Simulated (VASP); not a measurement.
Here is a VASP 6.6.1 calculation.

INCAR

```
SYSTEM = Hf8CO16
ALGO     = Normal         ! electronic algorithm
EDIFF    = 1E-6           ! SCF threshold, eV
ENCUT    = 520            ! plane-wave cutoff, eV
GGA      = PE             ! functional
GGA_COMPAT= .False.      
ISIF     = 2              ! what is computed and relaxed
ISMEAR   = -1             ! smearing method
LASPH    = .True.         ! aspherical terms in the spheres
LCHARG   = .False.        ! write CHGCAR
LREAL    = .False.        ! projectors in reciprocal space
LWAVE    = .False.        ! write WAVECAR
NBANDS   = 108            ! bands
NELM     = 120            ! most SCF steps
PREC     = Accurate       ! precision mode
SIGMA    = 0.01           ! smearing width, eV
```

KPOINTS

```
Automatic mesh
0
Gamma
  1 1 1
  0.25 0.25 0.25
```

The input POSCAR:

```
Hf8CO16
1.0
    0.0000000000      5.0697034800      5.1017273300
    5.2943205200      0.0000000000      5.1017273300
    5.2943205200      5.0697034800      0.0000000000
Hf O C
8 16 1
Direct
    0.2362601909      0.0078901671      0.0293526077
    0.7405640293      0.4882885891      0.5134712062
    0.2768025605      0.4794423167      0.9975634844
    0.7898358131      0.9526867755      0.4922007338
    0.2161644132      0.0212646921      0.5196022513
    0.7024072283      0.5663170316     -0.0226496158
    0.2582568533      0.4920017970      0.4778841405
    0.7394884606      0.9946348451      0.9999473261
   -0.0073192728      0.3367419710      0.0651694872
    0.5365724832      0.8367767201      0.5292778999
    0.4172116526      0.4422387750      0.6722408537
    0.9216462018      0.9497317939      0.1670746945
    0.1251305150      0.3860714634      0.3474150306
    0.6023612475      0.9131151372      0.8336627125
    0.3462447277      0.6592963617      0.1101134762
    0.8686203965      0.1463046670      0.6744987270
    0.1521125467      0.8347022639      0.4214191903
    0.6194846402      0.3754662951      0.9146245526
    0.3787260411      0.1092350813      0.1379043686
    0.9054480867      0.5885553312      0.6435578420
    0.2254742070      0.1666596359      0.7124300246
    0.6912877123      0.6860203062      0.2012610301
    0.0838625384      0.7750207312      0.8480124359
    0.6164491409      0.2974343382      0.3171905946
    0.8501328887      0.2734276896      0.3067819749
```

Potentials or basis: VASP PAW PBE potentials, release 64 (Hf_pv, O, C).

Run with:

```bash
$ cat potpaw_PBE.64/Hf_pv/POTCAR potpaw_PBE.64/O/POTCAR potpaw_PBE.64/C/POTCAR > POTCAR
$ mpirun -np 1 vasp_std > vasp.out
```

What does it give for the pressure?

3.6 GPa.

Predict the largest force.

0.262 eV/Å.

Forces on the atoms (eV/Å):
```
Hf   0.085  0.014  0.046
Hf   0.077  0.017  0.034
Hf  -0.013  0.119 -0.025
Hf  -0.109 -0.146 -0.134
Hf  -0.050 -0.137 -0.042
Hf  -0.051  0.090 -0.122
Hf   0.034 -0.072 -0.120
Hf   0.113  0.131  0.058
O    0.019 -0.101  0.159
O    0.038  0.057  0.155
O    0.038 -0.050 -0.077
O    0.004  0.022  0.056
O   -0.194  0.057 -0.025
O   -0.097  0.130 -0.068
O    0.123 -0.039  0.015
O   -0.028 -0.054  0.004
O   -0.063  0.012 -0.025
O    0.069  0.041 -0.032
O   -0.027 -0.105  0.006
O    0.030 -0.081  0.072
O   -0.035  0.047 -0.082
O   -0.131 -0.203 -0.072
O   -0.043  0.089  0.093
O    0.063 -0.038  0.045
C    0.147  0.200  0.083
```

Timing: the PBE single point behind this (25 atoms in its input) needed 5 min (wall time) on one MPI rank of Intel Xeon 8481C. The host was shared with other jobs, which can slow a run.
